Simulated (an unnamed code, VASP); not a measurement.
# Two plane-wave programs on Hg

```
Hg
1.0
     5.69371    0.00000    0.00000
     0.00000    5.69371    0.00000
     0.00000    0.00000    5.69371
Hg
8
Direct
  0.00000 0.00000 0.00000
  0.50000 0.50000 0.50000
  0.25000 0.00000 0.50000
  0.75000 0.00000 0.50000
  0.50000 0.25000 0.00000
  0.50000 0.75000 0.00000
  0.00000 0.50000 0.25000
  0.00000 0.50000 0.75000
```

Alike in both runs: task relaxation of cell and atoms; functional revPBE; k mesh 5 × 5 × 5; occupations fermi-dirac, width 0.1 eV; no spin polarisation.

|  | VASP | unnamed code |
| --- | --- | --- |
| version | VASP 6.6.1 | unnamed code |
| potentials or method | VASP PAW PBE potentials, release 64 (Hg) | plane waves (420 eV) with PAW, scalar-relativistic |
| plane-wave cutoff (eV) | 600 | 420 |
| valence electrons in the cell | 96 | 160 |

```tsv
	VASP	unnamed code	unnamed code less VASP
gap on the k mesh at the Fermi level, each at its own relaxed structure (eV)	2.95	4.48	+1.537
relaxed volume (Å³/atom)	52.30	108.35	+56.050
relaxed length of the cell vector where the two differ most in proportion (Å)	7.479	9.535	+2.0553
```

VASP's potentials were made for PBE, not for revPBE. One of these differences is far larger than is usual between the two programs; its cause wasn't traced. VASP's potentials hold 96 valence electrons a cell and the unnamed code's 160, so a difference there can come from the potentials and not from the codes. The unnamed code's warnings: xc potential rough in thin density.

Spin-orbit coupling is off throughout. Noted on VASP's run: the volume moved by over 15 %.

Time and hardware:

- unnamed code: 139 s of wall time on 4 threads of an Arm Neoverse V2, started by `dft run input.yaml --threads 4 --pin off --max-ram 8192MiB --backend cpu --events-out ev --progress --plain --runs-dir out`.

Each time is that of a single run on a host shared with other jobs, which can slow it. The unnamed code's time covers its whole relaxation, of 31 steps. The unnamed code was a development build.
